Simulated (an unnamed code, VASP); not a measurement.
SiO2: VASP beside the unnamed code

Contents of INCAR:

```
ALGO = Normal
EDIFF = 1E-6
ENCUT = 520
GGA = CA
ISIF = 2
ISMEAR = 0
LASPH = True
LCHARG = False
LREAL = False
LWAVE = False
NBANDS = 25
NELM = 100
PREC = Accurate
SIGMA = 0.05
```

Contents of KPOINTS:

```
k-points
0
Gamma
  6 6 10
```

Contents of POSCAR:

```
SiO2
1.0
    3.8740751891      0.0000000000      0.0000000000
    0.0000000000      3.8740751891      0.0000000000
    0.0000000000      0.0000000000      2.7676393151
Si O
2 4
Direct
    0.5000000000      0.5000000000      0.5000000000
    0.0000000000      0.0000000000      0.0000000000
    0.6944252994      0.6944252994      0.0000000000
    0.1944252994      0.8055747006      0.5000000000
    0.3055747006      0.3055747006      0.0000000000
    0.8055747006      0.1944252994      0.5000000000
```

Input for the unnamed code:

```yaml
crystal:
  lattice:
    - [3.8740751891, 0.0, 0.0]
    - [0.0, 3.8740751891, 0.0]
    - [0.0, 0.0, 2.7676393151]
  atoms:
    - { symbol: Si, position: [0.5, 0.5, 0.5] }
    - { symbol: Si, position: [0.0, 0.0, 0.0] }
    - { symbol: O, position: [0.6944252994, 0.6944252994, 0.0] }
    - { symbol: O, position: [0.1944252994, 0.8055747006, 0.5] }
    - { symbol: O, position: [0.3055747006, 0.3055747006, 0.0] }
    - { symbol: O, position: [0.8055747006, 0.1944252994, 0.5] }
basis:
  ecutwfc: 520.0
kpoints:
  mp_grid: { grid: [6, 6, 10] }
hamiltonian:
  xc: lda
  pseudopotentials: { kind: paw, paw: { folder: soft_1 } }
scf:
  occupations: { method: gaussian, width: 0.05 }
output:
  forces: true
  stress: true
  eigenvalues: true
  write_density: true
  write_potential: true
  elf: true
  volumetric_format: npy
```

Alike in both runs: task single point; functional LDA; k mesh 6 × 6 × 10; occupations gaussian, width 0.05 eV; no spin polarisation.

```csv
,VASP,unnamed code
version,VASP 6.6.1,unnamed code
potentials or method,"VASP PAW LDA potentials, release 64 (Si, O), cutoff 520 eV","scalar-relativistic, plane waves, PAW"
valence electrons in the cell,32,32
```

|  | VASP | unnamed code | unnamed code less VASP |
| --- | --- | --- | --- |
| gap on the k mesh at the Fermi level (eV) | 5.37 | 5.42 | +0.054 |
| least direct gap on the mesh (eV) | 5.37 | 5.42 | +0.054 |
| rms of the force components (eV/Å) | 0.337 | 0.344 | +0.0069 |

LDA's correlation is that of Perdew and Zunger in VASP and of Perdew and Wang (1992) in the unnamed code. Atom by atom the forces differ by 0.007 eV/Å (rms over components).

Time and hardware:

|  | VASP | unnamed code |
| --- | --- | --- |
| wall time | not given | 5.8 s |
| run on | 1 core | 2 threads |
| processor | Intel Xeon Platinum 8375C (Ice Lake) | Arm Neoverse N1 |
| launch command | `mpirun -np 1 vasp_std > vasp.out` | `dft run input.yaml --threads 2 --pin off --max-ram 4096MiB --backend cpu --events-out ev --progress --plain --runs-dir out` |

Each time is that of a single run on a shared host, so it is rough. A time includes anything else that the run computed. The unnamed code was a development build. These times show the scale of the cost.
